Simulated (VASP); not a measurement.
# In5Bi7Te5Se7 (P1) in VASP: single point with PBE

Aim: the single point of In5Bi7Te5Se7 with PBE.

Everything below comes from runs of VASP 6.6.1. Logs are shortened: lines on timing, memory, paths and dates and some standing lists are left out, and cuts for length are marked.

**1. The cell of the first run**

The typed cell holds 24 atoms: a = 8.792 Å, b = 8.827 Å, c = 10.856 Å, α = 90.10°, β = 89.95°, γ = 119.75°.

**2. Single point, PBE**

INCAR reads:

```
SYSTEM = In5Bi7Te5Se7
ALGO     = Fast           ! electronic algorithm
EDIFF    = 1E-6           ! SCF threshold, eV
ENCUT    = 520            ! plane-wave cutoff, eV
GGA      = PE             ! functional
ISIF     = 2              ! what is computed and relaxed
ISMEAR   = 0              ! smearing method
ISYM     = 0            
LASPH    = .TRUE.         ! aspherical terms in the spheres
LCHARG   = .TRUE.         ! write CHGCAR
LELF     = .TRUE.         ! ELF
LREAL    = Auto         
LVHAR    = .TRUE.       
LWAVE    = .FALSE.        ! write WAVECAR
NBANDS   = 139            ! bands
NELM     = 60             ! most SCF steps
PREC     = Accurate       ! precision mode
SIGMA    = 0.1            ! smearing width, eV
```

KPOINTS reads:

```
k-points
0
G
  3 3 2
  0 0 0
```

POSCAR reads:

```
In5Bi7Te5Se7
1.0
   -6.2226295000     -6.2109790328      0.0052533175
   -0.0192120702      6.2251205801      6.2581975695
   -6.2675253349      6.2605636438     -6.2747315063
Se In Te Bi
7 5 5 7
Direct
    0.6661356132      0.3333177060      0.8335162585
    0.9979085279      0.4997260248      0.5013111798
    0.3301392453      0.6673289342      0.1708957319
    0.8397136703      0.6752267857      0.1700499137
    0.4995910438      0.9943608040      0.4936077275
    0.9959361898      0.9990204243      0.5005508495
    0.8331906505      0.1637172356      0.1661061082
    0.5086885174      0.0058797431      0.0054619417
    0.6836606668      0.3344554792      0.3350193965
    0.1529895645      0.3339020058      0.3350944578
    0.8354971096      0.6621682970      0.6611334340
    0.3267364186      0.6697705284      0.6511181803
    0.1650466585      0.3293402743      0.8375335122
    0.5006849219      0.5007007827      0.4954847259
    0.1632194241      0.8302628081      0.8400853377
    0.6644497273      0.8355319879      0.8291506951
    0.3307596279      0.1637797616      0.1727384380
    0.9928130380      0.9964541034      0.0077908991
    0.8250442785      0.1710725647      0.6566265510
    0.3396376196      0.1627025949      0.6589979868
    0.5095394811      0.5061808020      0.0053751243
    0.9917210200      0.4976769193      0.0090760398
    0.6688482523      0.8403342148      0.3308736517
    0.1641108448      0.8261459178      0.3388558338
```

Potentials or basis: VASP PAW PBE potentials, release 64 (Se, In_d, Te, Bi_d).

The run is started by

```console
$ cat potpaw_PBE.64/Se/POTCAR potpaw_PBE.64/In_d/POTCAR potpaw_PBE.64/Te/POTCAR potpaw_PBE.64/Bi_d/POTCAR > POTCAR
$ mpirun -np 1 vasp_std > vasp.out
```

OUTCAR:

```text
SYSTEM = In5Bi7Te5Se7
   EDIFF = 1E-6
   ENCUT = 520
   GGA = PE
   ISIF = 2
   ISMEAR = 0
   ISYM = 0
   LASPH = .TRUE.
   LREAL = Auto
   NELM = 60
   PREC = Accurate

 ion  position               nearest neighbor table
   1  0.666  0.333  0.834-  19 3.11  21 3.13   8 3.13  20 3.13  22 3.13  11 3.14
   2  0.998  0.500  0.501-  12 2.99   9 3.00  11 3.02  19 3.03  10 3.04  24 3.06
   3  0.330  0.667  0.171-  24 3.07  23 3.11  10 3.12  22 3.12  21 3.15   8 3.16
   4  0.840  0.675  0.170-  18 3.03  22 3.06  24 3.08  21 3.09  23 3.10   9 3.17
   5  0.500  0.994  0.494-  12 3.02  23 3.03  19 3.05  24 3.06  20 3.08   9 3.13
   6  0.996  0.999  0.501-  23 3.10  19 3.11  11 3.12  24 3.13  10 3.14  20 3.14
[... 16 lines left out ...]
  23  0.669  0.840  0.331-   5 3.03   7 3.06   4 3.10   6 3.10   3 3.11  14 3.16
  24  0.164  0.826  0.339-   5 3.06   2 3.06   3 3.07   4 3.08   6 3.13  17 3.16

IMPORTANT INFORMATION: All symmetrisations will be switched off!
NOSYMM: (Re-)initialisation of all symmetry stuff for point group C_1.

----------------------------------------------------------------------------------------

                                     Primitive cell

  volume of cell :     731.4324

  direct lattice vectors                    reciprocal lattice vectors
    -6.222629500 -6.210979033  0.005253318    -0.106969291 -0.053790292  0.053177604
    -0.019212070  6.225120580  6.258197570    -0.053237097  0.053427022  0.106482345
    -6.267525335  6.260563644 -6.274731506    -0.053186373  0.053241207 -0.053123084

  length of vectors
     8.791894337  8.827090810 10.855818092     0.131010237  0.130488026  0.092116657

  position of ions in fractional coordinates (direct lattice)
     0.666135613  0.333317706  0.833516258
     0.997908528  0.499726025  0.501311180
     0.330139245  0.667328934  0.170895732
     0.839713670  0.675226786  0.170049914
     0.499591044  0.994360804  0.493607727
     0.995936190  0.999020424  0.500550850
[... 16 lines left out ...]
     0.668848252  0.840334215  0.330873652
     0.164110845  0.826145918  0.338855834

  ion indices of the primitive-cell ions
   primitive index   ion index
                 1           1
                 2           2
                 3           3
                 4           4
                 5           5
                 6           6
[... 16 lines left out ...]
                23          23
                24          24

----------------------------------------------------------------------------------------

 KPOINTS: k-points

Automatic generation of k-mesh.
 Grid dimensions read from file:
 generate k-points for:    3    3    2

 Generating k-lattice:

  Cartesian coordinates                     Fractional coordinates (reciprocal lattice)
    -0.035656430 -0.017930097  0.017725868     0.333333333 -0.000000000  0.000000000
    -0.017745699  0.017809007  0.035494115     0.000000000  0.333333333  0.000000000
    -0.026593187  0.026620604 -0.026561542    -0.000000000  0.000000000  0.500000000

  Length of vectors
     0.043670079  0.043496009  0.046058329

  Shift w.r.t. Gamma in fractional coordinates (k-lattice)
     0.000000000  0.000000000  0.000000000

 Subroutine IBZKPT returns following result:
 ===========================================

 Found     10 irreducible k-points:

 Following reciprocal coordinates:
            Coordinates               Weight
  0.000000  0.000000  0.000000      1.000000
  0.333333 -0.000000  0.000000      2.000000
 -0.000000  0.333333  0.000000      2.000000
  0.333333  0.333333  0.000000      2.000000
 -0.333333  0.333333 -0.000000      2.000000
 -0.000000  0.000000  0.500000      1.000000
  0.333333 -0.000000  0.500000      2.000000
 -0.000000  0.333333  0.500000      2.000000
  0.333333  0.333333  0.500000      2.000000
 -0.333333  0.333333  0.500000      2.000000
   k-points           NKPTS =     10   k-points in BZ     NKDIM =     10   number of bands    NBANDS=    139
   number of dos      NEDOS =    301   number of ions     NIONS =     24
   total plane-waves  NPLWV = 411600
   dimension x,y,z NGX =    70 NGY =   70 NGZ =   84
   dimension x,y,z NGXF=   140 NGYF=  140 NGZF=  168
   ions per type =               7   5   5   7
   NGX,Y,Z   is equivalent  to a cutoff of  13.24, 13.18, 12.86 a.u.
   NGXF,Y,Z  is equivalent  to a cutoff of  26.47, 26.37, 25.73 a.u.
 SYSTEM =  In5Bi7Te5Se7
   PREC   = accura    normal or accurate (medium, high low for compatibility)
   ISTART =      0    job   : 0-new  1-cont  2-samecut
   ICHARG =      2    charge: 1-file 2-atom 10-const
   ISPIN  =      1    spin polarized calculation?
   LNONCOLLINEAR =      F non collinear calculations
   LSORBIT =      F    spin-orbit coupling
   LASPH  =      T    aspherical Exc in radial PAW
   ENCUT  =  520.0 eV  38.22 Ry    6.18 a.u.  16.35 16.41 20.18*2*pi/ulx,y,z
   NELM   =     60;   NELMIN=  2; NELMDL= -5     # of ELM steps
   EDIFF  = 0.1E-05   stopping-criterion for ELM
   LREAL  =      T    real-space projection
   EDIFFG = 0.1E-04   stopping-criterion for IOM
   NSW    =      0    number of steps for IOM
   IBRION =     -1    ionic relax: 0-MD 1-quasi-New 2-CG
   NFREE  =      0    steps in history (QN), initial steepest desc. (CG)
   ISIF   =      2    stress and relaxation
   ISYM   =      0    0-nonsym 1-usesym 2-fastsym
   POTIM  = 0.5000    time-step for ionic-motion
   TEBEG  =    0.0;   TEEND  =   0.0 temperature during run
   PSTRESS=    0.0 pullay stress
   NELECT =     242.0000    total number of electrons
   NUPDOWN=      -1.0000    fix difference up-down
   EMIN   =  10.00;   EMAX   =-10.00  energy-range for DOS
   EFERMI =   0.00;   METHOD = LEGACY
   ISMEAR =     0;   SIGMA  =   0.10  broadening in eV -4-tet -1-fermi 0-gaus
   EFERMI_NEDOS =   21; number of points for ismear=-14 and -15
   IALGO  =     68    algorithm
   IMIX   =      4    mixing-type and parameters
     AMIX     =   0.40;   BMIX     =  1.00
     AMIX_MAG =   1.60;   BMIX_MAG =  1.00
  volume/ion in A,a.u.               =      30.48       205.66
  Fermi-wavevector in a.u.,A,eV,Ry     =   1.132284  2.139706 17.443569  1.282066
  Thomas-Fermi vector in A             =   2.268984
   LORBIT       =      0    0 simple, 1 ext, 2 COOP (PROOUT), +10 PAW based schemes
   GGA     = PE    functional components
   LHFCALC =     F    Hartree Fock is set to
   AEXX    =    0.0000 exact exchange contribution
   IVDW    =     0    specifies the selected vdW correction
   LEPSILON=     F    determine dielectric tensor
   LRPA    =     F    only Hartree local field effects (RPA)
 non-spin polarized calculation
 RMM-DIIS sequential band-by-band and
 Gauss-broadening in eV      SIGMA  =   0.10
  energy-cutoff  :      520.00
  volume of cell :      731.43
 maximum number of plane-waves:     19782
 NGX is ok and might be reduce to    70

 number of electron     242.0000006 magnetization

 Free energy of the ion-electron system (eV)
  ---------------------------------------------------
  ext. energy  EPLUGINS =         0.00000000
  ---------------------------------------------------
  free energy    TOTEN  =       -86.28215239 eV

  energy without entropy =      -86.23415739  energy(sigma->0) =      -86.25815489

 E-fermi :   5.9818     XC(G=0):  -9.4475

 val. band max:        5.9555111618   @ k =  -0.3333   0.3333  -0.0000
 cond. band min:       6.0191763867   @ k =   0.3333   0.3333   0.5000
 fundamental gap:      0.0636652249
 Fermi energy:         5.9817991201

 k-point     1 :       0.0000    0.0000    0.0000
  band No.  band energies     occupation
      1     -17.6255      2.00000
      2     -17.6128      2.00000
      3     -17.6106      2.00000
      4     -17.6076      2.00000
      5     -17.5960      2.00000
      6     -17.5350      2.00000
[... 125 lines left out ...]
    132       7.1917      0.00000
    133       7.3002      0.00000

 k-point     2 :       0.3333   -0.0000    0.0000
  band No.  band energies     occupation
      1     -17.6254      2.00000
      2     -17.6128      2.00000
      3     -17.6105      2.00000
      4     -17.6075      2.00000
      5     -17.5960      2.00000
      6     -17.5334      2.00000
[... 1213 lines left out ...]
    132       7.5147      0.00000
    133       7.6232      0.00000
 [bands above 133 left out]

------------------------ aborting loop because EDIFF is reached ----------------------------------------

  FORCE on cell =-STRESS in cart. coord.  units (eV):
  Direction    XX          YY          ZZ          XY          YZ          ZX
  --------------------------------------------------------------------------------------
  -------------------------------------------------------------------------------------
  Total       -0.1855205      0.3177098     -0.4665111     -0.3124780      0.0121975      0.0850068
  in kB       -0.4063763      0.6959324     -1.0218763     -0.6844722      0.0267183      0.1862045
  external PRESSURE =      -0.2441067 kB  Pullay stress =       0.0000000 kB

 VOLUME and BASIS-vectors are now :
 -----------------------------------------------------------------------------
  energy-cutoff  :      520.00
  volume of cell :      731.43
      direct lattice vectors                 reciprocal lattice vectors
    -6.222629500 -6.210979033  0.005253318    -0.106969291 -0.053790292  0.053177604
    -0.019212070  6.225120580  6.258197570    -0.053237097  0.053427022  0.106482345
    -6.267525335  6.260563644 -6.274731506    -0.053186373  0.053241207 -0.053123084

 POSITION                                       TOTAL-FORCE (eV/Angst)
 -----------------------------------------------------------------------------------
     -9.37560      3.15587     -3.14062         0.015766      0.015041     -0.005040
     -9.36120      0.05136     -0.01297        -0.006530      0.000630     -0.005107
     -3.13825      3.17362      3.10569        -0.010998      0.007538     -0.009448
     -6.30399      0.05253      3.16310         0.010414      0.005612     -0.009614
     -6.22157      6.17733      3.12827        -0.000823      0.013073     -0.001429
     -9.35375      3.16701      3.11648         0.018456      0.002702     -0.006520
[... 16 lines left out ...]
     -6.25190      3.14843      3.18635         0.014074     -0.011570      0.011419
     -3.16086      6.24500      3.04482        -0.018336     -0.015355     -0.006660
 -----------------------------------------------------------------------------------
    total drift:                                0.019218     -0.016918      0.011310

  FREE ENERGIE OF THE ION-ELECTRON SYSTEM (eV)
  ---------------------------------------------------
  free  energy   TOTEN  =       -86.2821523858 eV

  energy  without entropy=      -86.2341573884  energy(sigma->0) =      -86.25815489
```

It took 56 min on 1 thread of Oxide Virtual Turin-like, shared host; peak memory 1.2 GiB.

What came out:

* Free energy: -86.2822 eV
* Pressure: 0.0 GPa
* Largest force: 0.035 eV/Å
* Band gap on the k mesh: zero (bands 121 and 122 overlap by 0.76 eV)

Forces on the atoms (eV/Å):
```
Se   0.016  0.015 -0.005
Se  -0.007  0.001 -0.005
Se  -0.011  0.008 -0.009
Se   0.010  0.006 -0.010
Se  -0.001  0.013 -0.001
Se   0.018  0.003 -0.007
Se   0.012  0.010  0.010
In  -0.008  0.007 -0.009
In   0.005 -0.004  0.004
In   0.014 -0.006  0.015
In  -0.008 -0.009  0.002
In   0.006  0.008 -0.003
Te  -0.001 -0.014  0.009
Te   0.002 -0.004 -0.012
Te   0.000 -0.024  0.008
Te  -0.005  0.006 -0.001
Te   0.000 -0.016  0.010
Bi   0.000  0.006  0.004
Bi   0.010  0.006 -0.012
Bi  -0.033  0.008 -0.006
Bi  -0.016 -0.005  0.009
Bi   0.001  0.013  0.004
Bi   0.014 -0.012  0.011
Bi  -0.018 -0.015 -0.007
```

Stress tensor (GPa, compression positive):
```
-0.04 -0.07  0.02
-0.07  0.07  0.00
 0.02  0.00 -0.10
```

Caveat: spin-orbit coupling is left out, which moves the levels of the heavy elements.

The gap in the log of VASP goes by the Fermi energy; the results here count the filled bands.